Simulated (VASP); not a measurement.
# WSe2 in VASP: notebook

The runs below take WSe2 through single point, with PBE+D3(BJ).

All numbers are computed with VASP 6.6.1; they aren't measurements. Logs are shortened: lines on timing, memory, paths and dates and some standing lists are left out, and cuts for length are marked.

### 1 The cell of the first run

The cell holds a slab with vacuum, 6 atoms: a = 3.244 Å, b = 3.244 Å, c = 24.457 Å, α = 90.00°, β = 90.00°, γ = 120.00°.

### 2 Single point, PBE+D3(BJ)

The input, INCAR:

```
SYSTEM = WSe2
PREC = Accurate
ENCUT = 400
EDIFF = 1E-6
ISMEAR = 0
SIGMA = 0.1
LREAL = .FALSE.
LASPH = .TRUE.
NELM = 120
ALGO = Normal
ISIF = 2
LWAVE = .FALSE.
LCHARG = .FALSE.
LDIPOL = .TRUE.
IDIPOL = 3
DIPOL = 0.5 0.5 0.384
GGA = PE
IVDW = 12
NBANDS = 35
GGA_COMPAT = .FALSE.
NELMDL = -8
```

The input, KPOINTS:

```
Automatic mesh
0
G
  12 12 1
  0 0 0
```

The input, POSCAR:

```
WSe2
1.0
    3.2437930916      0.0000000000      0.0000000000
   -1.6218965458      2.8092072219      0.0000000000
    0.0000000000      0.0000000000     24.4567227033
W Se
2 4
Direct
    0.0000000000      0.0000000000      0.2551110691
    0.3333333333     -0.3333333333      0.5122330649
    0.3333333333      0.6666666667      0.3262236502
    0.6666666667      0.3333333333      0.1839984880
    0.6666666667      0.3333333333      0.5833456460
    1.0000000000      0.0000000000      0.4411204838
```

Potentials or basis: VASP PAW PBE potentials, release 64 (W_sv, Se).

The run is started by

```console
cat potpaw_PBE.64/W_sv/POTCAR potpaw_PBE.64/Se/POTCAR > POTCAR
mpirun -np 1 vasp_std > vasp.out
```

OUTCAR:

```text
SYSTEM = WSe2
   PREC = Accurate
   ENCUT = 400
   EDIFF = 1E-6
   ISMEAR = 0
   LREAL = .FALSE.
   LASPH = .TRUE.
   NELM = 120
   ISIF = 2
   GGA = PE
   IVDW = 12
   NELMDL = -8
 IVDW          = 12

 ion  position               nearest neighbor table
   1  0.000  0.000  0.255-   3 2.56   4 2.56   3 2.56   4 2.56   3 2.56   4 2.56
   2  0.333  0.667  0.512-   5 2.56   5 2.56   6 2.56   6 2.56   6 2.56   5 2.56
   3  0.333  0.667  0.326-   1 2.56   1 2.56   1 2.56
   4  0.667  0.333  0.184-   1 2.56   1 2.56   1 2.56
   5  0.667  0.333  0.583-   2 2.56   2 2.56   2 2.56
   6  0.000  0.000  0.441-   2 2.56   2 2.56   2 2.56

  LATTYP: Found a hexagonal cell.
 ALAT       =     3.2437930916
 C/A-ratio  =     7.5395446049

  Lattice vectors:

 A1 = (   3.2437930916,   0.0000000000,   0.0000000000)
 A2 = (  -1.6218965458,   2.8092072219,   0.0000000000)
 A3 = (   0.0000000000,   0.0000000000,  24.4567227033)

Analysis of symmetry for initial positions (statically):
=====================================================================
 Subroutine PRICEL returns:
 Original cell was already a primitive cell.

 Routine SETGRP: Setting up the symmetry group for a
 hexagonal supercell.

 Subroutine GETGRP returns: Found 12 space group operations
 (whereof  6 operations were pure point group operations)
 out of a pool of 24 trial point group operations.

The static configuration has the point symmetry C_3v.
 The point group associated with its full space group is D_3d.

Analysis of symmetry for dynamics (positions and initial velocities):
=====================================================================
 Subroutine PRICEL returns:
 Original cell was already a primitive cell.

 Routine SETGRP: Setting up the symmetry group for a
 hexagonal supercell.

 Subroutine GETGRP returns: Found 12 space group operations
 (whereof  6 operations were pure point group operations)
 out of a pool of 24 trial point group operations.

The dynamic configuration has the point symmetry C_3v.
 The point group associated with its full space group is D_3d.

 Subroutine INISYM returns: Found 12 space group operations
 (whereof  6 operations are pure point group operations),
 and found     1 'primitive' translations

----------------------------------------------------------------------------------------

                                     Primitive cell

  volume of cell :     222.8616

  direct lattice vectors                    reciprocal lattice vectors
     3.243793092  0.000000000  0.000000000     0.308281068  0.177986158  0.000000000
    -1.621896546  2.809207222  0.000000000     0.000000000  0.355972316  0.000000000
     0.000000000  0.000000000 24.456722703     0.000000000  0.000000000  0.040888553

  length of vectors
     3.243793092  3.243793092 24.456722703     0.355972316  0.355972316  0.040888553

  position of ions in fractional coordinates (direct lattice)
     0.000000000  0.000000000  0.255111069
     0.333333333  0.666666667  0.512233065
     0.333333333  0.666666667  0.326223650
     0.666666667  0.333333333  0.183998488
     0.666666667  0.333333333  0.583345646
     0.000000000  0.000000000  0.441120484

  ion indices of the primitive-cell ions
   primitive index   ion index
                 1           1
                 2           2
                 3           3
                 4           4
                 5           5
                 6           6

----------------------------------------------------------------------------------------

 KPOINTS: Automatic mesh

Automatic generation of k-mesh.
 Grid dimensions read from file:
 generate k-points for:   12   12    1

 Generating k-lattice:

  Cartesian coordinates                     Fractional coordinates (reciprocal lattice)
     0.025690089  0.014832180  0.000000000     0.083333333 -0.000000000  0.000000000
     0.000000000  0.029664360  0.000000000     0.000000000  0.083333333  0.000000000
     0.000000000  0.000000000  0.040888553     0.000000000  0.000000000  1.000000000

  Length of vectors
     0.029664360  0.029664360  0.040888553

  Shift w.r.t. Gamma in fractional coordinates (k-lattice)
     0.000000000  0.000000000  0.000000000

 Subroutine IBZKPT returns following result:
 ===========================================

 Found     19 irreducible k-points:

 Following reciprocal coordinates:
            Coordinates               Weight
  0.000000  0.000000  0.000000      1.000000
  0.083333 -0.000000  0.000000      6.000000
  0.166667  0.000000  0.000000      6.000000
  0.250000 -0.000000  0.000000      6.000000
  0.333333  0.000000  0.000000      6.000000
  0.416667 -0.000000  0.000000      6.000000
[... 11 lines left out ...]
  0.333333  0.250000  0.000000     12.000000
  0.333333  0.333333  0.000000      2.000000
   k-points           NKPTS =     19   k-points in BZ     NKDIM =     19   number of bands    NBANDS=     35
   number of dos      NEDOS =    301   number of ions     NIONS =      6
   total plane-waves  NPLWV =  92160
   dimension x,y,z NGX =    24 NGY =   24 NGZ =  160
   dimension x,y,z NGXF=    48 NGYF=   48 NGZF=  320
   ions per type =               2   4
   NGX,Y,Z   is equivalent  to a cutoff of  12.30, 12.30, 10.88 a.u.
   NGXF,Y,Z  is equivalent  to a cutoff of  24.60, 24.60, 21.75 a.u.
 SYSTEM =  WSe2
   PREC   = accura    normal or accurate (medium, high low for compatibility)
   ISTART =      0    job   : 0-new  1-cont  2-samecut
   ICHARG =      2    charge: 1-file 2-atom 10-const
   ISPIN  =      1    spin polarized calculation?
   LNONCOLLINEAR =      F non collinear calculations
   LSORBIT =      F    spin-orbit coupling
   LASPH  =      T    aspherical Exc in radial PAW
   ENCUT  =  400.0 eV  29.40 Ry    5.42 a.u.   5.29  5.29 39.88*2*pi/ulx,y,z
   NELM   =    120;   NELMIN=  2; NELMDL= -8     # of ELM steps
   EDIFF  = 0.1E-05   stopping-criterion for ELM
   LREAL  =      F    real-space projection
   EDIFFG = 0.1E-04   stopping-criterion for IOM
   NSW    =      0    number of steps for IOM
   IBRION =     -1    ionic relax: 0-MD 1-quasi-New 2-CG
   NFREE  =      0    steps in history (QN), initial steepest desc. (CG)
   ISIF   =      2    stress and relaxation
   ISYM   =      2    0-nonsym 1-usesym 2-fastsym
   POTIM  = 0.5000    time-step for ionic-motion
   TEBEG  =    0.0;   TEEND  =   0.0 temperature during run
   PSTRESS=    0.0 pullay stress
   NELECT =      52.0000    total number of electrons
   NUPDOWN=      -1.0000    fix difference up-down
   EMIN   =  10.00;   EMAX   =-10.00  energy-range for DOS
   EFERMI =   0.00;   METHOD = LEGACY
   ISMEAR =     0;   SIGMA  =   0.10  broadening in eV -4-tet -1-fermi 0-gaus
   EFERMI_NEDOS =   21; number of points for ismear=-14 and -15
   IALGO  =     38    algorithm
   IMIX   =      4    mixing-type and parameters
     AMIX     =   0.40;   BMIX     =  1.00
     AMIX_MAG =   1.60;   BMIX_MAG =  1.00
  volume/ion in A,a.u.               =      37.14       250.66
  Fermi-wavevector in a.u.,A,eV,Ry     =   1.007854  1.904568 13.820381  1.015769
  Thomas-Fermi vector in A             =   2.140685
   LORBIT       =      0    0 simple, 1 ext, 2 COOP (PROOUT), +10 PAW based schemes
   GGA     = PE    functional components
   LHFCALC =     F    Hartree Fock is set to
   AEXX    =    0.0000 exact exchange contribution
   IVDW    =    12    specifies the selected vdW correction
   LEPSILON=     F    determine dielectric tensor
   LRPA    =     F    only Hartree local field effects (RPA)
 non-spin polarized calculation
 Gauss-broadening in eV      SIGMA  =   0.10
  energy-cutoff  :      400.00
  volume of cell :      222.86
 maximum number of plane-waves:      4073
 NGX is ok and might be reduce to    24
   NGX = 11   NGY = 11   NGZ = 79

 dipolmoment           0.000000      0.000000      0.000042 electrons x Angstroem

 number of electron      52.0000005 magnetization

 dipolmoment           0.000000      0.000000     -0.000001 electrons x Angstroem

 Free energy of the ion-electron system (eV)
  ---------------------------------------------------
  ext. energy  EPLUGINS =         0.00000000
  ---------------------------------------------------
  free energy    TOTEN  =       -41.61272287 eV

  energy without entropy =      -41.60207366  energy(sigma->0) =      -41.60739827

 E-fermi :   1.6864     XC(G=0):  -6.2478

 val. band max:        1.6305744270   @ k =   0.3333   0.2500   0.0000
 cond. band min:       1.6878876797   @ k =   0.2500   0.2500   0.0000
 fundamental gap:      0.0573132528
 Fermi energy:         1.6864384538

 k-point     1 :       0.0000    0.0000    0.0000
  band No.  band energies     occupation
      1     -73.0721      2.00000
      2     -73.0720      2.00000
      3     -37.2668      2.00000
      4     -37.2668      2.00000
      5     -37.1972      2.00000
      6     -37.1972      2.00000
[... 27 lines left out ...]
     34       5.2670      0.00000
     35       5.3745      0.00000

 k-point     2 :       0.0833   -0.0000    0.0000
  band No.  band energies     occupation
      1     -73.0712      2.00000
      2     -73.0712      2.00000
      3     -37.2635      2.00000
      4     -37.2634      2.00000
      5     -37.2151      2.00000
      6     -37.2151      2.00000
[... 27 lines left out ...]
     34       5.2249      0.00000
     35       5.5805      0.00000

 k-point     3 :       0.1667    0.0000    0.0000
  band No.  band energies     occupation
      1     -73.0689      2.00000
      2     -73.0689      2.00000
      3     -37.2640      2.00000
      4     -37.2639      2.00000
      5     -37.2542      2.00000
      6     -37.2542      2.00000
[... 27 lines left out ...]
     34       5.1840      0.00000
     35       6.0282      0.00000

 k-point     4 :       0.2500   -0.0000    0.0000
  band No.  band energies     occupation
      1     -73.0658      2.00000
      2     -73.0658      2.00000
      3     -37.3297      2.00000
      4     -37.3297      2.00000
      5     -37.2418      2.00000
      6     -37.2418      2.00000
[... 27 lines left out ...]
     34       5.2594      0.00000
     35       6.6371      0.00000

 k-point     5 :       0.3333    0.0000    0.0000
  band No.  band energies     occupation
      1     -73.0627      2.00000
      2     -73.0626      2.00000
      3     -37.3948      2.00000
      4     -37.3948      2.00000
      5     -37.2442      2.00000
      6     -37.2442      2.00000
[... 448 lines left out ...]
 k-point    17 :       0.2500    0.2500    0.0000
  band No.  band energies     occupation
      1     -73.0595      2.00000
      2     -73.0595      2.00000
      3     -37.4099      2.00000
      4     -37.4099      2.00000
      5     -37.3103      2.00000
      6     -37.3103      2.00000
[... 27 lines left out ...]
     34       6.1466      0.00000
     35       6.8793      0.00000

 k-point    18 :       0.3333    0.2500    0.0000
  band No.  band energies     occupation
      1     -73.0584      2.00000
      2     -73.0584      2.00000
      3     -37.4123      2.00000
      4     -37.4123      2.00000
      5     -37.3375      2.00000
      6     -37.3375      2.00000
[... 27 lines left out ...]
     34       5.7774      0.00000
     35       6.6263      0.00000

 k-point    19 :       0.3333    0.3333    0.0000
  band No.  band energies     occupation
      1     -73.0580      2.00000
      2     -73.0579      2.00000
      3     -37.3804      2.00000
      4     -37.3804      2.00000
      5     -37.3803      2.00000
      6     -37.3803      2.00000
[... 27 lines left out ...]
     34       5.4163      0.00000
     35       6.7671      0.00000

------------------------ aborting loop because EDIFF is reached ----------------------------------------

 vacuum level on the upper side and lower side of the slab       (xc-potential included)        -0.138        -0.141

 Edisp (eV)   -2.50209

 E8    (eV) :    -1.1511

  FORCE on cell =-STRESS in cart. coord.  units (eV):
  Direction    XX          YY          ZZ          XY          YZ          ZX
  --------------------------------------------------------------------------------------
  -------------------------------------------------------------------------------------
  Total       0.12063     0.12063     0.01711    -0.00000     0.00000     0.00000
  in kB       0.86726     0.86726     0.12299    -0.00000     0.00000     0.00000
  external pressure =        0.62 kB  Pullay stress =        0.00 kB

 VOLUME and BASIS-vectors are now :
 -----------------------------------------------------------------------------
  energy-cutoff  :      400.00
  volume of cell :      222.86
      direct lattice vectors                 reciprocal lattice vectors
     3.243793092  0.000000000  0.000000000     0.308281068  0.177986158  0.000000000
    -1.621896546  2.809207222  0.000000000     0.000000000  0.355972316  0.000000000
     0.000000000  0.000000000 24.456722703     0.000000000  0.000000000  0.040888553

 POSITION                                       TOTAL-FORCE (eV/Angst)
 -----------------------------------------------------------------------------------
      0.00000      0.00000      6.23918         0.000000     -0.000000     -0.073836
     -0.00000      1.87280     12.52754        -0.000000     -0.000000      0.073836
     -0.00000      1.87280      7.97836         0.000000      0.000000     -0.032358
      1.62190      0.93640      4.50000         0.000000     -0.000000      0.047596
      1.62190      0.93640     14.26672        -0.000000      0.000000     -0.047596
      0.00000      0.00000     10.78836        -0.000000     -0.000000      0.032358
 -----------------------------------------------------------------------------------
    total drift:                                0.000000      0.000000      0.000182

  FREE ENERGIE OF THE ION-ELECTRON SYSTEM (eV)
  ---------------------------------------------------
  free  energy   TOTEN  =       -44.1148107577 eV

  energy  without entropy=      -44.1041615429  energy(sigma->0) =      -44.10948615

 vacuum level on the upper side and lower side of the slab         5.952         5.951
```

It took 4.7 min on 1 thread of Intel Xeon 8481C, shared host; peak memory 0.34 GiB.

What came out:

| Property | Result |
| --- | --- |
| Free energy | -44.1148 eV |
| Largest force | 0.074 eV/Å |
| Band gap on the k mesh | zero (bands 26 and 27 overlap by 0.54 eV) |
| Dispersion energy per atom | -0.417 eV |

Forces on the atoms (eV/Å):
```
W    0.000  0.000 -0.074
W    0.000  0.000  0.074
Se   0.000  0.000 -0.032
Se   0.000  0.000  0.048
Se   0.000  0.000 -0.048
Se   0.000  0.000  0.032
```

Caveat: spin-orbit coupling is left out, which moves the levels of the heavy elements.

[end of part 1 of 2]

The gap in the log of VASP goes by the Fermi energy; the results here count the filled bands.